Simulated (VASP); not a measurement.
The system is SnC2.

```xyz
6
Lattice="5.5103 0.0000 0.0000 0.0000 5.5103 0.0000 0.0000 0.0000 3.3809" Properties=species:S:1:pos:R:3 pbc="T T T"
Sn    0.0000    0.0000    0.0000
Sn    2.7551    2.7551    1.6905
C     1.6310    1.6310    0.0000
C     1.1241    4.3862    1.6905
C     3.8792    3.8792    0.0000
C     4.3862    1.1241    1.6905
```

The cell was generated, and may not be a known phase.

| Quantity | Value |
| --- | --- |
| Program | VASP 6.6.1 |
| Task | relaxation of cell and atoms |
| Functional | PBE |
| Potentials or basis | VASP PAW PBE potentials, release 64 (Sn_d, C) |
| Cutoff | 600 eV |
| k mesh | 3 × 3 × 5 |
| Occupations | gaussian, width 0.2 eV |
| Spin | no spin polarisation |

At the start: pressure -6.5 GPa; volume 17.11 Å³/atom.

How do energy, volume and symmetry change on relaxing?

Over 7 steps the energy falls by 84.6 meV/atom and the volume is 15.59 Å³/atom (-8.9 %); space group P4_2/mnm (No. 136, to 0.1 Å) before and after.

Step by step:
```csv
step,energy change (eV),largest force (eV/Å),pressure (GPa),volume (Å³)
1,0.0000,0.3045,-6.54,102.66
2,-0.3909,0.2963,1.90,92.52
3,-0.3917,0.3006,2.38,92.10
4,-0.4687,0.3434,0.30,93.51
5,-0.4766,0.3634,-0.65,94.20
6,-0.5022,0.1586,-0.26,93.80
7,-0.5076,0.0146,0.05,93.52
```

Final structure:
```cif
data_structure
_symmetry_space_group_name_H-M 'P 1'
_symmetry_Int_Tables_number 1
_cell_length_a 5.1278
_cell_length_b 5.1278
_cell_length_c 3.5569
_cell_angle_alpha 90.000
_cell_angle_beta 90.000
_cell_angle_gamma 90.000
_cell_volume 93.52
loop_
_atom_site_label
_atom_site_type_symbol
_atom_site_fract_x
_atom_site_fract_y
_atom_site_fract_z
_atom_site_occupancy
Sn1 Sn 0.00000 0.00000 0.00000 1
Sn2 Sn 0.50000 0.50000 0.50000 1
C1 C 0.30758 0.30758 0.00000 1
C2 C 0.19242 0.80758 0.50000 1
C3 C 0.69242 0.69242 0.00000 1
C4 C 0.80758 0.19242 0.50000 1
```

Caveat: the k points lie up to 0.41 Å⁻¹ apart in the final cell, too coarse for converged energies and pressures of a metal; the highest band is partly filled, so the run has too few bands.

The PBE cell relaxation behind this (6 atoms in its input) took 93 s on one MPI rank of Intel Xeon 6975P-C (Granite Rapids). Command: `mpirun -np 1 vasp_std > vasp.out`. The host was shared with other jobs.
